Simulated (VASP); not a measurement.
Input of a VASP 6.6.1 run:

INCAR

```
  PREC = Accurate
  ENCUT = 520
  EDIFF = 1E-6
  ISMEAR = -1
  SIGMA = 0.05
  LREAL = Auto
  LASPH = T
  NELM = 150
  ALGO = Normal
  ISIF = 2
  LWAVE = F
  LCHARG = F
  ISPIN = 2
  MAGMOM = 0 0 0 0 0 0 0 0 0 0 0 0 0 0 0 0 2.5
  LORBIT = 11
  LMAXMIX = 4
  GGA = PE
  IVDW = 12
  IBRION = 2
  NSW = 45
  EDIFFG = -0.08
  KPAR = 2
```

Contents of KPOINTS:

```
regular mesh
0
Gamma
  2 2 2
```

File POSCAR:

```
FeSi16
1.0
    0.0000000000      5.4300000000      5.4300000000
    5.4300000000      0.0000000000      5.4300000000
    5.4300000000      5.4300000000      0.0000000000
Si Fe
16 1
Direct
    0.0000000000      0.0000000000      0.0000000000
    0.1250000000      0.1250000000      0.1250000000
    0.0000000000      0.0000000000      0.5000000000
    0.1250000000      0.1250000000      0.6250000000
    0.0000000000      0.5000000000      0.0000000000
    0.1250000000      0.6250000000      0.1250000000
    0.0000000000      0.5000000000      0.5000000000
    0.1250000000      0.6250000000      0.6250000000
    0.5000000000      0.0000000000      0.0000000000
    0.6250000000      0.1250000000      0.1250000000
    0.5000000000      0.0000000000      0.5000000000
    0.6250000000      0.1250000000      0.6250000000
    0.5000000000      0.5000000000      0.0000000000
    0.6250000000      0.6250000000      0.1250000000
    0.5000000000      0.5000000000      0.5000000000
    0.6250000000      0.6250000000      0.6250000000
    0.2604105000      0.2506333000      0.7429773000
```

Potentials or basis: VASP PAW PBE potentials, release 64 (Si, Fe).

Command:

```console
$ cat potpaw_PBE.64/Si/POTCAR potpaw_PBE.64/Fe/POTCAR > POTCAR
$ mpirun -np 4 vasp_std > vasp.out
```

Estimate the net moment.

2.21 μB per cell.

What does it give for the site moments?

Si +0.00, +0.03, -0.00, +0.01, +0.04 (each value once); Fe +1.76 μB.

Estimate the energy gained by relaxing.

2.5 meV/atom.

Step by step:
| step | energy change (eV) | largest force (eV/Å) | pressure (GPa) |
| --- | --- | --- | --- |
| 1 | 0.0000 | 0.7691 | -0.20 |
| 2 | -0.0373 | 0.1711 | -0.41 |
| 3 | -0.0373 | 0.1793 | -0.41 |
| 4 | -0.0402 | 0.1360 | -0.41 |
| 5 | -0.0407 | 0.1290 | -0.42 |
| 6 | -0.0423 | 0.0594 | -0.40 |

Caveat: the k points lie up to 0.50 Å⁻¹ apart; the relaxation stopped at a loose force limit of 0.08 eV/Å, so its end isn't a converged minimum.

Run time: the PBE+D3(BJ) relaxation behind this (17 atoms in its input) took 4.8 min on 4 MPI ranks of Intel Xeon 6975P-C (Granite Rapids). The host was shared with other jobs.
